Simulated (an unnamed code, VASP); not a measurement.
## Li3O2 in VASP and in the unnamed code

```
CELL_PARAMETERS angstrom
4.55922 0.00000 0.00000
0.00000 4.55922 0.00000
0.00000 0.00000 4.55922
ATOMIC_POSITIONS crystal
Li 0.00000 0.50000 0.50000
Li 0.00000 0.50000 0.00000
Li 0.50000 0.00000 0.50000
Li 0.00000 0.00000 0.50000
Li 0.50000 0.00000 0.00000
Li 0.50000 0.50000 0.00000
O 0.25000 0.25000 0.25000
O 0.25000 0.75000 0.75000
O 0.75000 0.75000 0.25000
O 0.75000 0.25000 0.75000
```

Alike in both runs: functional PBE; k mesh 4 × 4 × 4; occupations gaussian, width 0.1 eV; collinear spin.

The unnamed code relaxed the structure, and its values are those at the end. VASP's run is a single point on that final structure, the one shown.

|  | VASP | unnamed code |
| --- | --- | --- |
| version | VASP 6.6.1 | unnamed code |
| potentials or method | VASP PAW PBE potentials, release 64 (Li_sv, O) | scalar-relativistic, plane waves, PAW |
| plane-wave cutoff (eV) | 750 | 420 |
| valence electrons in the cell | 42 | 42 |

```csv
,VASP,unnamed code,unnamed code less VASP
gap on the k mesh at the Fermi level (eV),none,none,-
pressure (GPa),-0.3,0.0,+0.28
net moment per atom (μB),0.20,0.20,0.000
size of the moment on the site where the two differ most (μB),0.41,0.44,+0.026
```

Site moments also hang on the region over which each program counts them. A gap of «none» marks a metal or a gap that the smearing closes. The functional is the same, so the differences come from potentials, cutoffs and numerics.

Time and hardware:

- unnamed code: 33 s of wall time on 1 thread of an Arm Neoverse V2, started by `dft run input.yaml --threads 1 --pin off --max-ram 2560MiB --backend cpu --events-out ev --progress --plain --runs-dir out`.

Each run was timed once on a host shared with other jobs, which can slow it. The unnamed code's time covers its whole relaxation, of 7 steps. The unnamed code was a development build.
